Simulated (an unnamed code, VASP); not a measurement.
One calculation of ZnCd2Te3, two programs

```
Zn Cd Te
1.0
     3.75648    2.16881    3.55132
    -3.75648    2.16881    3.55132
     0.00000   -4.33761    3.55132
Zn Cd Te
1 2 3
Direct
  0.50000 0.50000 0.50000
  0.12854 0.12854 0.12854
  0.87146 0.87146 0.87146
  0.00000 0.50000 0.50000
  0.50000 0.50000 0.00000
  0.50000 0.00000 0.50000
```

Change from the starting cell: species swapped into the Nd2Al3Ga type (R-3m, No. 166).

Alike in both runs: functional PBE; k mesh 6 × 6 × 6; occupations gaussian, width 0.1 eV; no spin polarisation.

The unnamed code relaxed the structure, and its values are those at the end. VASP's run is a single point on that final structure, the one shown.

|  | VASP | unnamed code |
| --- | --- | --- |
| version | VASP 6.6.1 | unnamed code |
| potentials or method | VASP PAW PBE potentials, release 64 (Zn, Cd, Te) | scalar-relativistic, plane waves, PAW |
| plane-wave cutoff (eV) | 520 | 420 |
| valence electrons in the cell | 54 | 100 |

The unnamed code gave:

* gap on the k mesh at the Fermi level (eV): none
* pressure (GPa): 0.0
* rms of the force components (eV/Å): 0.002

Problem. Estimate VASP's values.

Solution. gap on the k mesh at the Fermi level (eV): none; pressure (GPa): 0.1; rms of the force components (eV/Å): 0.003.

A gap of «none» marks a metal or a gap that the smearing closes. The functional is the same, so the differences come from potentials, cutoffs and numerics. VASP's potentials hold 54 valence electrons a cell and the unnamed code's 100, so a difference there can come from the potentials and not from the codes.

Neither program's run includes spin-orbit coupling.

Cost of the runs:

|  | unnamed code | VASP |
| --- | --- | --- |
| wall time | 10 min | not given |
| run on | 1 thread | 1 core |
| processor | Arm Neoverse V1 | Intel Xeon 6975P-C (Granite Rapids) |
| launch command | `dft run input.yaml --threads 1 --pin off --max-ram 2560MiB --backend cpu --events-out ev --progress --plain --runs-dir out` | `mpirun -np 1 vasp_std > vasp.out` |

Each run was timed once on a host shared with other jobs, which can slow it. The unnamed code's time covers its whole relaxation, of 18 steps. The unnamed code was a development build.
